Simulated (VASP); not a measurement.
# Fe (Im-3m) in VASP: a series of runs, part 2 of 2

VASP 6.6.1. The steps go on from the part before.

## 3. Single point, PBE, collinear spin, ferromagnetic start

This run uses another cell than the first one, of 11.06 Å³/atom.

INCAR

```
SYSTEM = Fe
  PREC = Accurate
  ENCUT = 600
  EDIFF = 1E-6
  ISMEAR = -1
  SIGMA = 0.05
  LREAL = .False.
  LASPH = .True.
  NELM = 200
  ALGO = Normal
  ISIF = 2
  LWAVE = .False.
  LCHARG = .False.
  ISPIN = 2
  MAGMOM = 4.5
  LORBIT = 11
  LMAXMIX = 4
  GGA = PE
  NBANDS = 14
  GGA_COMPAT = .False.
```

KPOINTS

```
regular mesh
0
Gamma
  16 16 16
  0 0 0
```

POSCAR

```
Fe
1.0
   -1.4034456762      1.4034456762      1.4034456762
    1.4034456762     -1.4034456762      1.4034456762
    1.4034456762      1.4034456762     -1.4034456762
Fe
1
Direct
    0.0000000000      0.0000000000      0.0000000000
```

Potentials or basis: VASP PAW PBE potentials, release 64 (Fe).

Command:

```
> cat potpaw_PBE.64/Fe/POTCAR > POTCAR
> mpirun -np 1 vasp_std > vasp.out
```

OUTCAR:

```text
SYSTEM = Fe
   PREC = Accurate
   ENCUT = 600
   EDIFF = 1E-6
   ISMEAR = -1
   LREAL = .False.
   LASPH = .True.
   NELM = 200
   ISIF = 2
   ISPIN = 2
   LORBIT = 11
   GGA = PE

 ion  position               nearest neighbor table
   1  0.000  0.000  0.000-

  LATTYP: Found a body centered cubic cell.
 ALAT       =     2.8068913524

  Lattice vectors:

 A1 = (  -1.4034456762,   1.4034456762,   1.4034456762)
 A2 = (   1.4034456762,  -1.4034456762,   1.4034456762)
 A3 = (   1.4034456762,   1.4034456762,  -1.4034456762)

Analysis of symmetry for initial positions (statically):
=====================================================================
 Subroutine PRICEL returns:
 Original cell was already a primitive cell.

 Routine SETGRP: Setting up the symmetry group for a
 body centered cubic supercell.

 Subroutine GETGRP returns: Found 48 space group operations
 (whereof 48 operations were pure point group operations)
 out of a pool of 48 trial point group operations.

The static configuration has the point symmetry O_h .

Analysis of symmetry for dynamics (positions and initial velocities):
=====================================================================
 Subroutine PRICEL returns:
 Original cell was already a primitive cell.

 Routine SETGRP: Setting up the symmetry group for a
 body centered cubic supercell.

 Subroutine GETGRP returns: Found 48 space group operations
 (whereof 48 operations were pure point group operations)
 out of a pool of 48 trial point group operations.

The dynamic configuration has the point symmetry O_h .

Analysis of structural, dynamic, and magnetic symmetry:
=====================================================================
 Subroutine PRICEL returns:
 Original cell was already a primitive cell.

 Routine SETGRP: Setting up the symmetry group for a
 body centered cubic supercell.

 Subroutine GETGRP returns: Found 48 space group operations
 (whereof 48 operations were pure point group operations)
 out of a pool of 48 trial point group operations.

The overall configuration has the point symmetry O_h .

 Subroutine INISYM returns: Found 48 space group operations
 (whereof 48 operations are pure point group operations),
 and found     1 'primitive' translations

----------------------------------------------------------------------------------------

                                     Primitive cell

  volume of cell :      11.0572

  direct lattice vectors                    reciprocal lattice vectors
    -1.403445676  1.403445676  1.403445676     0.000000000  0.356266016  0.356266016
     1.403445676 -1.403445676  1.403445676     0.356266016  0.000000000  0.356266016
     1.403445676  1.403445676 -1.403445676     0.356266016  0.356266016  0.000000000

  length of vectors
     2.430839217  2.430839217  2.430839217     0.503836232  0.503836232  0.503836232

  position of ions in fractional coordinates (direct lattice)
     0.000000000  0.000000000  0.000000000

  ion indices of the primitive-cell ions
   primitive index   ion index
                 1           1

----------------------------------------------------------------------------------------

 KPOINTS: regular mesh

Automatic generation of k-mesh.
 Grid dimensions read from file:
 generate k-points for:   16   16   16

 Generating k-lattice:
[... 57 lines left out ...]
   LNONCOLLINEAR =      F non collinear calculations
   LSORBIT =      F    spin-orbit coupling
   LASPH  =      T    aspherical Exc in radial PAW
   ENCUT  =  600.0 eV  44.10 Ry    6.64 a.u.   4.85  4.85  4.85*2*pi/ulx,y,z
   NELM   =    200;   NELMIN=  2; NELMDL= -5     # of ELM steps
   EDIFF  = 0.1E-05   stopping-criterion for ELM
   LREAL  =      F    real-space projection
[... 7 lines left out ...]
   TEBEG  =    0.0;   TEEND  =   0.0 temperature during run
   PSTRESS=    0.0 pullay stress
   NELECT =       8.0000    total number of electrons
   NUPDOWN=      -1.0000    fix difference up-down
   EMIN   =  10.00;   EMAX   =-10.00  energy-range for DOS
   EFERMI =   0.00;   METHOD = LEGACY
   ISMEAR =    -1;   SIGMA  =   0.05  broadening in eV -4-tet -1-fermi 0-gaus
   EFERMI_NEDOS =   21; number of points for ismear=-14 and -15
   IALGO  =     38    algorithm
   IMIX   =      4    mixing-type and parameters
     AMIX     =   0.40;   BMIX     =  1.00
     AMIX_MAG =   1.60;   BMIX_MAG =  1.00
  volume/ion in A,a.u.               =      11.06        74.62
  Fermi-wavevector in a.u.,A,eV,Ry     =   1.469679  2.777291 29.388000  2.159957
  Thomas-Fermi vector in A             =   2.585028
   LORBIT       =     11    0 simple, 1 ext, 2 COOP (PROOUT), +10 PAW based schemes
   GGA     = PE    functional components
   LHFCALC =     F    Hartree Fock is set to
   AEXX    =    0.0000 exact exchange contribution
   IVDW    =     0    specifies the selected vdW correction
   LEPSILON=     F    determine dielectric tensor
   LRPA    =     F    only Hartree local field effects (RPA)
 spin polarized calculation
  energy-cutoff  :      600.00
  volume of cell :       11.06
 maximum number of plane-waves:       379
   NGX =  9   NGY =  9   NGZ =  9

 number of electron       8.0000005 magnetization       2.1333916

 Free energy of the ion-electron system (eV)
  ---------------------------------------------------
  ext. energy  EPLUGINS =         0.00000000
  ---------------------------------------------------
  free energy    TOTEN  =        -8.23976410 eV

  energy without entropy =       -8.23080469  energy(sigma->0) =       -8.23528440

 E-fermi :   6.1252     XC(G=0): -13.2719

 val. band max:        6.1151531246   @ k =  -0.2500   0.2500   0.1875
 cond. band min:       6.1347592116   @ k =  -0.4375  -0.4375   0.1875
 fundamental gap:      0.0196060870
 Fermi energy:         6.1251753936

 spin component 1

 k-point     1 :       0.0000    0.0000    0.0000
  band No.  band energies     occupation
      1      -2.4896      1.00000
      2       3.7670      1.00000
      3       3.7670      1.00000
      4       3.7670      1.00000
      5       5.0218      1.00000
      6       5.0218      1.00000
      7      31.3887      0.00000
      8      31.3887      0.00000
      9      31.3887      0.00000
     10      36.6475      0.00000
     11      36.6475      0.00000
     12      39.1207      0.00000
     13      39.1207      0.00000
     14      39.1207      0.00000
[... 379 lines left out ...]
      3       3.3515      1.00000
      4       4.8874      1.00000
      5       5.3735      1.00000
      6       7.2183      0.00000
      7      18.5655      0.00000
      8      20.6926      0.00000
      9      26.8245      0.00000
     10      32.4360      0.00000
     11      36.4244      0.00000
     12      40.5942      0.00000
     13      44.4692      0.00000
     14      46.9058      0.00000

 [... further k-points ...]

 spin component 2

 k-point     1 :       0.0000    0.0000    0.0000
  band No.  band energies     occupation
      1      -2.3126      1.00000
      2       5.6057      0.99997
      3       5.6058      0.99997
      4       5.6059      0.99997
      5       7.7361      0.00000
      6       7.7363      0.00000
      7      31.1598      0.00000
      8      31.1598      0.00000
      9      31.1598      0.00000
     10      36.8718      0.00000
     11      36.8719      0.00000
     12      39.7624      0.00000
     13      39.7624      0.00000
     14      39.7624      0.00000
[... 379 lines left out ...]
      3       4.8027      1.00000
      4       7.3216      0.00000
      5       7.9917      0.00000
      6       9.0323      0.00000
      7      19.3712      0.00000
      8      21.3236      0.00000
      9      27.3392      0.00000
     10      32.6035      0.00000
     11      36.7539      0.00000
     12      41.0164      0.00000
     13      44.8214      0.00000
     14      47.5337      0.00000

 [... further k-points ...]
[... 5 lines left out ...]
  --------------------------------------------------------------------------------------
  -------------------------------------------------------------------------------------
  Total        0.3426875      0.3426875      0.3426875     -0.0000000      0.0000000     -0.0000000
  in kB       49.6548895     49.6548895     49.6548895     -0.0000000      0.0000000     -0.0000000
  external PRESSURE =      49.6548895 kB  Pullay stress =       0.0000000 kB

 VOLUME and BASIS-vectors are now :
 -----------------------------------------------------------------------------
  energy-cutoff  :      600.00
  volume of cell :       11.06
      direct lattice vectors                 reciprocal lattice vectors
    -1.403445676  1.403445676  1.403445676     0.000000000  0.356266016  0.356266016
     1.403445676 -1.403445676  1.403445676     0.356266016  0.000000000  0.356266016
     1.403445676  1.403445676 -1.403445676     0.356266016  0.356266016  0.000000000

 POSITION                                       TOTAL-FORCE (eV/Angst)
 -----------------------------------------------------------------------------------
      0.00000      0.00000      0.00000         0.000000      0.000000     -0.000000
 -----------------------------------------------------------------------------------
    total drift:                                0.000000     -0.000000      0.000000

  FREE ENERGIE OF THE ION-ELECTRON SYSTEM (eV)
  ---------------------------------------------------
  free  energy   TOTEN  =        -8.2397640993 eV

  energy  without entropy=       -8.2308046930  energy(sigma->0) =       -8.23528440

 total charge

# of ion       s       p       d       tot
------------------------------------------
    1        0.499   0.565   6.262   7.326

 magnetization (x)

# of ion       s       p       d       tot
------------------------------------------
    1       -0.013  -0.053   2.191   2.125
```

stdout:

```text
POSCAR found type information on POSCAR Fe
 POSCAR found :  1 types and       1 ions
 scaLAPACK will be used
 LDA part: xc-table for (Slater+PW92), standard interpolation
 POSCAR, INCAR and KPOINTS ok, starting setup
 FFT: planning ... GRIDC
 FFT: planning ... GRID_SOFT
 FFT: planning ... GRID
 WAVECAR not read
 entering main loop
```

Run time: 50 s. Hardware: 1 thread of AMD EPYC (Zen 3), shared host; peak memory 0.13 GiB.

Results:

```
Free energy                                           : -8.2398 eV
Pressure                                              : 5.0 GPa
Net moment                                            : 2.13 μB per cell
Site moments                                          : Fe +2.12 μB
Valence electrons inside the program's atomic spheres : Fe 7.33
```

Caveat: the cell stands under pressure.
